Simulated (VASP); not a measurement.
CsBr, 2 atoms in the cell. Symmetry: P4mm, No. 99, tetragonal system. The conventional cell has a = 4.134 Å, b = 4.134 Å, c = 4.134 Å, α = 90.00°, β = 90.00°, γ = 90.00°. Within 4.3 Å of Cs (site symmetry 4mm) lie 8 Br at 3.25 to 3.99 Å and 6 Cs at 4.13 Å. Br (site symmetry 4mm) has 8 Cs at 3.25 to 3.99 Å and 6 Br at 4.13 Å within 4.3 Å. 

* Program: VASP 6.6.1
* Task: single point
* Functional: PBEsol
* Potentials or basis: VASP PAW PBE potentials, release 64 (Cs_sv, Br)
* Cutoff: 500 eV
* k mesh: 6 × 6 × 6
* Occupations: gaussian, width 0.05 eV
* Spin: no spin polarisation
* Dipole correction: no
* Further INCAR settings: ALGO = Normal; EDIFF = 1e-06; NBANDS = 15

Potentials or basis: VASP PAW PBE potentials, release 64 (Cs_sv, Br).

The run is started by

```console
$ cat potpaw_PBE.64/Cs_sv/POTCAR potpaw_PBE.64/Br/POTCAR > POTCAR
$ mpirun -np 1 vasp_std > vasp.out
```

Hardware: 1 thread of Intel Xeon 8259CL, on a shared host.

Problem. Estimate the wall time of this run.

Solution. Wall time 55 s on 1 thread of Intel Xeon 8259CL, on a shared host, peak memory 0.19 GiB. Counts: scf iterations 12, k points 40.
